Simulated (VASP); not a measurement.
# Sn (Im-3m) in VASP: single point with PBEsol

Aim: the single point of Sn with PBEsol.

Everything below comes from runs of VASP 6.6.1. Logs are shortened: lines on timing, memory, paths and dates and some standing lists are left out, and cuts for length are marked.

**1. The cell of the first run**

The structure is cubic, space group Im-3m (No. 229). Conventional cell: a = 2.990 Å, b = 2.990 Å, c = 2.990 Å, α = 90.00°, β = 90.00°, γ = 90.00°. Sn (site symmetry m-3m) has 14 Sn at 2.59 to 2.99 Å within 3.4 Å.

This isn't the form of Sn at room conditions, which is tetragonal (white tin).

**2. Single point, PBEsol**

Contents of POSCAR:

```
Sn
1.0
   -1.4949273081      1.4949273081      1.4949273081
    1.4949273081     -1.4949273081      1.4949273081
    1.4949273081      1.4949273081     -1.4949273081
Sn
1
Direct
    0.0000000000      0.0000000000      0.0000000000
```

Contents of INCAR.step1:

```
SYSTEM = Sn
PREC = Accurate
ENCUT = 400
EDIFF = 1E-6
ISMEAR = 0
SIGMA = 0.1
LREAL = .FALSE.
LASPH = .TRUE.
NELM = 120
ALGO = Normal
ISIF = 2
LWAVE = .FALSE.
LCHARG = .TRUE.
GGA = PS
NBANDS = 13
GGA_COMPAT = .FALSE.
NEDOS = 2001
LORBIT = 11
```

Contents of KPOINTS.step1:

```
regular mesh
0
G
  20 20 20
  0 0 0
```

Contents of INCAR.step2:

```
SYSTEM = Sn
PREC = Accurate
ENCUT = 400
EDIFF = 1E-6
ISMEAR = -5
SIGMA = 0.1
LREAL = .FALSE.
LASPH = .TRUE.
NELM = 120
ALGO = Normal
ISIF = 2
LWAVE = .FALSE.
LCHARG = .FALSE.
GGA = PS
LORBIT = 11
NEDOS = 2001
ICHARG = 11
GGA_COMPAT = .FALSE.
```

Contents of KPOINTS.step2:

```
regular mesh
0
G
  30 30 30
  0 0 0
```

Potentials or basis: VASP PAW PBE potentials, release 64 (Sn_d).

The run is started by

```bash
$ cat potpaw_PBE.64/Sn_d/POTCAR > POTCAR
$ cp INCAR.step1 INCAR
$ cp KPOINTS.step1 KPOINTS
$ mpirun -np 1 vasp_std > vasp.out
$ cp INCAR.step2 INCAR
$ cp KPOINTS.step2 KPOINTS
$ mpirun -np 1 vasp_std > vasp.out
```

OUTCAR:

```text
SYSTEM = Sn
   PREC = Accurate
   ENCUT = 400
   EDIFF = 1E-6
   ISMEAR = -5
   LREAL = .FALSE.
   LASPH = .TRUE.
   NELM = 120
   ISIF = 2
   GGA = PS
   LORBIT = 11
   ICHARG = 11

 ion  position               nearest neighbor table
   1  0.000  0.000  0.000-

  LATTYP: Found a body centered cubic cell.
 ALAT       =     2.9898546162

  Lattice vectors:

 A1 = (  -1.4949273081,   1.4949273081,   1.4949273081)
 A2 = (   1.4949273081,  -1.4949273081,   1.4949273081)
 A3 = (   1.4949273081,   1.4949273081,  -1.4949273081)

Analysis of symmetry for initial positions (statically):
=====================================================================
 Subroutine PRICEL returns:
 Original cell was already a primitive cell.

 Routine SETGRP: Setting up the symmetry group for a
 body centered cubic supercell.

 Subroutine GETGRP returns: Found 48 space group operations
 (whereof 48 operations were pure point group operations)
 out of a pool of 48 trial point group operations.

The static configuration has the point symmetry O_h .

Analysis of symmetry for dynamics (positions and initial velocities):
=====================================================================
 Subroutine PRICEL returns:
 Original cell was already a primitive cell.

 Routine SETGRP: Setting up the symmetry group for a
 body centered cubic supercell.

 Subroutine GETGRP returns: Found 48 space group operations
 (whereof 48 operations were pure point group operations)
 out of a pool of 48 trial point group operations.

The dynamic configuration has the point symmetry O_h .

 Subroutine INISYM returns: Found 48 space group operations
 (whereof 48 operations are pure point group operations),
 and found     1 'primitive' translations

----------------------------------------------------------------------------------------

                                     Primitive cell

  volume of cell :      13.3635

  direct lattice vectors                    reciprocal lattice vectors
    -1.494927308  1.494927308  1.494927308     0.000000000  0.334464423  0.334464423
     1.494927308 -1.494927308  1.494927308     0.334464423  0.000000000  0.334464423
     1.494927308  1.494927308 -1.494927308     0.334464423  0.334464423  0.000000000

  length of vectors
     2.589290051  2.589290051  2.589290051     0.473004124  0.473004124  0.473004124

  position of ions in fractional coordinates (direct lattice)
     0.000000000  0.000000000  0.000000000

  ion indices of the primitive-cell ions
   primitive index   ion index
                 1           1

----------------------------------------------------------------------------------------

 KPOINTS: regular mesh

Automatic generation of k-mesh.
 Grid dimensions read from file:
 generate k-points for:   30   30   30

 Generating k-lattice:

  Cartesian coordinates                     Fractional coordinates (reciprocal lattice)
     0.000000000  0.011148814  0.011148814     0.033333333  0.000000000  0.000000000
     0.011148814  0.000000000  0.011148814     0.000000000  0.033333333  0.000000000
     0.011148814  0.011148814  0.000000000     0.000000000  0.000000000  0.033333333

  Length of vectors
     0.015766804  0.015766804  0.015766804

  Shift w.r.t. Gamma in fractional coordinates (k-lattice)
     0.000000000  0.000000000  0.000000000

 TETIRR: Found  32549 inequivalent tetrahedra from   162000

 Subroutine IBZKPT returns following result:
 ===========================================

 Found    752 irreducible k-points:

 Following reciprocal coordinates:
            Coordinates               Weight
  0.000000  0.000000  0.000000      1.000000
  0.033333  0.000000  0.000000     12.000000
  0.066667  0.000000  0.000000     12.000000
  0.100000  0.000000  0.000000     12.000000
  0.133333  0.000000  0.000000     12.000000
  0.166667  0.000000  0.000000     12.000000
[... 16 lines left out ...]
  0.233333  0.033333  0.000000     48.000000
  0.266667  0.033333 -0.000000     48.000000
 [... further k-points ...]
   k-points           NKPTS =    752   k-points in BZ     NKDIM =    752   number of bands    NBANDS=     11
   number of dos      NEDOS =   2001   number of ions     NIONS =      1
   total plane-waves  NPLWV =   5832
   dimension x,y,z NGX =    18 NGY =   18 NGZ =   18
   dimension x,y,z NGXF=    36 NGYF=   36 NGZF=   36
   ions per type =               1
   NGX,Y,Z   is equivalent  to a cutoff of  11.56, 11.56, 11.56 a.u.
   NGXF,Y,Z  is equivalent  to a cutoff of  23.11, 23.11, 23.11 a.u.
 SYSTEM =  Sn
   PREC   = accura    normal or accurate (medium, high low for compatibility)
   ISTART =      0    job   : 0-new  1-cont  2-samecut
   ICHARG =     11    charge: 1-file 2-atom 10-const
   ISPIN  =      1    spin polarized calculation?
   LNONCOLLINEAR =      F non collinear calculations
   LSORBIT =      F    spin-orbit coupling
   LASPH  =      T    aspherical Exc in radial PAW
   ENCUT  =  400.0 eV  29.40 Ry    5.42 a.u.   4.22  4.22  4.22*2*pi/ulx,y,z
   NELM   =    120;   NELMIN=  2; NELMDL=  0     # of ELM steps
   EDIFF  = 0.1E-05   stopping-criterion for ELM
   LREAL  =      F    real-space projection
   EDIFFG = 0.1E-04   stopping-criterion for IOM
   NSW    =      0    number of steps for IOM
   IBRION =     -1    ionic relax: 0-MD 1-quasi-New 2-CG
   NFREE  =      0    steps in history (QN), initial steepest desc. (CG)
   ISIF   =      2    stress and relaxation
   ISYM   =      2    0-nonsym 1-usesym 2-fastsym
   POTIM  = 0.5000    time-step for ionic-motion
   TEBEG  =    0.0;   TEEND  =   0.0 temperature during run
   PSTRESS=    0.0 pullay stress
   NELECT =      14.0000    total number of electrons
   NUPDOWN=      -1.0000    fix difference up-down
   EMIN   =  10.00;   EMAX   =-10.00  energy-range for DOS
   EFERMI =   0.00;   METHOD = LEGACY
   ISMEAR =    -5;   SIGMA  =   0.10  broadening in eV -4-tet -1-fermi 0-gaus
   EFERMI_NEDOS =   21; number of points for ismear=-14 and -15
   IALGO  =     38    algorithm
   IMIX   =      4    mixing-type and parameters
     AMIX     =   0.40;   BMIX     =  1.00
     AMIX_MAG =   1.60;   BMIX_MAG =  1.00
  volume/ion in A,a.u.               =      13.36        90.18
  Fermi-wavevector in a.u.,A,eV,Ry     =   1.662688  3.142025 37.613734  2.764531
  Thomas-Fermi vector in A             =   2.749535
   LORBIT       =     11    0 simple, 1 ext, 2 COOP (PROOUT), +10 PAW based schemes
   GGA     = PS    functional components
   LHFCALC =     F    Hartree Fock is set to
   AEXX    =    0.0000 exact exchange contribution
   IVDW    =     0    specifies the selected vdW correction
   LEPSILON=     F    determine dielectric tensor
   LRPA    =     F    only Hartree local field effects (RPA)
 non-spin polarized calculation
 Fermi weights with tetrahedron method with Bloechl corrections
  energy-cutoff  :      400.00
  volume of cell :       13.36
 maximum number of plane-waves:       251
 NGX is ok and might be reduce to    18

 number of electron      13.9999999 magnetization

 Free energy of the ion-electron system (eV)
  ---------------------------------------------------
  ext. energy  EPLUGINS =         0.00000000
  ---------------------------------------------------
  free energy    TOTEN  =        -0.26155188 eV

  energy without entropy =       -0.26155188  energy(sigma->0) =       -0.26155188

 E-fermi :  20.3965     XC(G=0): -14.3256

 val. band max:       20.6257788618   @ k =   0.1667   0.1667   0.1667
 cond. band min:      20.3157297117   @ k =   0.2333   0.2000   0.0667
 fundamental gap:     -0.3100491500
 Fermi energy:        20.3965035330

 k-point     1 :       0.0000    0.0000    0.0000
  band No.  band energies     occupation
      1      -2.9140      2.00000
      2      -2.9140      2.00000
      3      -2.9140      2.00000
      4      -1.9730      2.00000
      5      -1.9730      2.00000
      6       1.6982      2.00000
      7      32.6054      0.00000
      8      32.6054      0.00000
      9      32.6054      0.00000
     10      37.5539      0.00000
     11      37.5539      0.00000

 k-point     2 :       0.0333    0.0000    0.0000
  band No.  band energies     occupation
      1      -2.9188      2.00000
      2      -2.9109      2.00000
      3      -2.8987      2.00000
      4      -1.9783      2.00000
      5      -1.9730      2.00000
      6       1.7407      2.00000
      7      32.4229      0.00000
      8      32.5818      0.00000
      9      32.5991      0.00000
     10      36.9371      0.00000
     11      37.1271      0.00000

 k-point     3 :       0.0667    0.0000    0.0000
  band No.  band energies     occupation
      1      -2.9329      2.00000
      2      -2.9026      2.00000
      3      -2.8532      2.00000
      4      -1.9936      2.00000
      5      -1.9729      2.00000
      6       1.8694      2.00000
      7      31.8334      0.00000
      8      32.4817      0.00000
      9      32.5810      0.00000
     10      35.9482      0.00000
     11      36.2600      0.00000

 k-point     4 :       0.1000    0.0000    0.0000
  band No.  band energies     occupation
      1      -2.9557      2.00000
      2      -2.8919      2.00000
      3      -2.7790      2.00000
      4      -2.0170      2.00000
      5      -1.9726      2.00000
      6       2.0862      2.00000
      7      30.7942      0.00000
      8      32.2307      0.00000
      9      32.5529      0.00000
     10      35.1775      0.00000
     11      35.2013      0.00000

 k-point     5 :       0.1333    0.0000    0.0000
  band No.  band energies     occupation
      1      -2.9861      2.00000
      2      -2.8833      2.00000
      3      -2.6785      2.00000
      4      -2.0454      2.00000
      5      -1.9720      2.00000
      6       2.3933      2.00000
      7      29.3978      0.00000
      8      31.7782      0.00000
      9      32.5177      0.00000
     10      34.1124      0.00000
     11      34.6840      0.00000
[... 211 lines left out ...]
 k-point    21 :       0.1667    0.0333    0.0000
  band No.  band energies     occupation
      1      -3.0381      2.00000
      2      -2.8895      2.00000
      3      -2.4804      2.00000
      4      -2.0889      2.00000
      5      -1.9714      2.00000
      6       3.0627      2.00000
      7      26.9906      0.00000
      8      30.4510      0.00000
      9      31.9634      0.00000
     10      32.7781      0.00000
     11      34.8148      0.00000

 k-point    22 :       0.2000    0.0333    0.0000
  band No.  band energies     occupation
      1      -3.0806      2.00000
      2      -2.9065      2.00000
      3      -2.3350      2.00000
      4      -2.1069      2.00000
      5      -1.9701      2.00000
      6       3.6042      2.00000
      7      25.2904      0.00000
      8      29.8032      0.00000
      9      31.0858      0.00000
     10      32.6876      0.00000
     11      34.5851      0.00000

 k-point    23 :       0.2333    0.0333    0.0000
  band No.  band energies     occupation
      1      -3.1247      2.00000
      2      -2.9398      2.00000
      3      -2.1808      2.00000
      4      -2.1125      2.00000
      5      -1.9684      2.00000
      6       4.2393      2.00000
      7      23.5818      0.00000
      8      29.1716      0.00000
      9      30.2220      0.00000
     10      32.6253      0.00000
     11      34.4367      0.00000

 k-point    24 :       0.2667    0.0333   -0.0000
  band No.  band energies     occupation
      1      -3.1685      2.00000
      2      -2.9871      2.00000
      3      -2.1115      2.00000
      4      -2.0187      2.00000
      5      -1.9658      2.00000
      6       4.9662      2.00000
      7      21.8913     -0.05609
      8      28.5812      0.00000
      9      29.4176      0.00000
     10      32.5731      0.00000
     11      34.3547      0.00000

 [... further k-points ...]

------------------------ aborting loop because EDIFF is reached ----------------------------------------

  FORCE on cell =-STRESS in cart. coord.  units (eV):
  Direction    XX          YY          ZZ          XY          YZ          ZX
  --------------------------------------------------------------------------------------
  -------------------------------------------------------------------------------------
  Total       15.9053646     15.9053646     15.9053646     -0.0000000     -0.0000000     -0.0000000
  in kB     1906.9266808   1906.9266808   1906.9266808     -0.0000000     -0.0000000     -0.0000000
  external PRESSURE =    1906.9266808 kB  Pullay stress =       0.0000000 kB

 VOLUME and BASIS-vectors are now :
 -----------------------------------------------------------------------------
  energy-cutoff  :      400.00
  volume of cell :       13.36
      direct lattice vectors                 reciprocal lattice vectors
    -1.494927308  1.494927308  1.494927308     0.000000000  0.334464423  0.334464423
     1.494927308 -1.494927308  1.494927308     0.334464423  0.000000000  0.334464423
     1.494927308  1.494927308 -1.494927308     0.334464423  0.334464423  0.000000000

 POSITION                                       TOTAL-FORCE (eV/Angst)
 -----------------------------------------------------------------------------------
      0.00000      0.00000      0.00000         0.000000     -0.000000      0.000000
 -----------------------------------------------------------------------------------
    total drift:                               -0.000000      0.000000     -0.000000

  FREE ENERGIE OF THE ION-ELECTRON SYSTEM (eV)
  ---------------------------------------------------
  free  energy   TOTEN  =        -0.2615518773 eV

  energy  without entropy=       -0.2615518773  energy(sigma->0) =       -0.26155188

 total charge

# of ion       s       p       d       tot
------------------------------------------
    1        1.325   1.710  10.327  13.362
```

It used 130 s of CPU time on 1 thread of Intel Xeon 8481C, with other jobs on the host.

Results:

- Valence electrons inside the program's atomic spheres: Sn 13.36

Caveat: the PAW data sets were made with another functional, which shifts forces and pressure a little; spin-orbit coupling is left out, which moves the levels of the heavy elements.
